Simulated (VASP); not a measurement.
## Na2IF: single point with PBE

Na2IF:

```
CELL_PARAMETERS angstrom
1.97294 1.13908 6.46508
-1.97294 1.13908 6.46508
0.00000 -2.27816 6.46508
ATOMIC_POSITIONS crystal
F 0.00000 0.00000 0.00000
I 0.50000 0.50000 0.50000
Na 0.27134 0.27134 0.27134
Na 0.72866 0.72866 0.72866
```

| Property | Result |
| --- | --- |
| Program | VASP 6.6.1 |
| Task | single point |
| Functional | PBE |
| Potentials or basis | VASP PAW PBE potentials, release 64 (F, I, Na_pv) |
| Cutoff | 520 eV |
| k mesh | 6 × 6 × 6 |
| Occupations | gaussian, width 0.01 eV |
| Spin | no spin polarisation |

```
Pressure               : 1.7 GPa
Largest force          : 0.094 eV/Å
Band gap on the k mesh : 1.91 eV
```

Forces in eV/Å, atoms in the order of the input:
```
F    0.000  0.000  0.000
I    0.000  0.000  0.000
Na   0.000  0.000  0.094
Na   0.000  0.000 -0.094
```

Stress tensor (GPa, compression positive):
```
1.74 0.00 0.00
0.00 1.74 0.00
0.00 0.00 1.62
```

Levels at points of the mesh, in eV from the valence-band top:
```tsv
k point	band 11	band 12	band 13	band 14	band 15	band 16	band 17	band 18
(0.00, 0.00, 0.00)	-3.60	-2.20	0.00	0.00	1.90	5.76	8.50	8.50
(0.50, 0.00, 0.00)	-3.55	-3.38	-2.00	-0.83	4.63	5.47	5.85	6.19
(0.50, 0.50, 0.00)	-3.69	-3.00	-1.81	-0.82	4.15	5.31	5.86	6.43
(0.50, 0.50, 0.50)	-3.60	-3.03	-0.01	-0.01	3.62	5.12	6.13	8.54
```

It took 4.9 min on 1 thread of Intel Xeon 8259CL (shared host), peak memory 0.41 GiB.

Caveat: spin-orbit coupling is left out, which moves the levels of the heavy elements. A k mesh can miss the band edges.
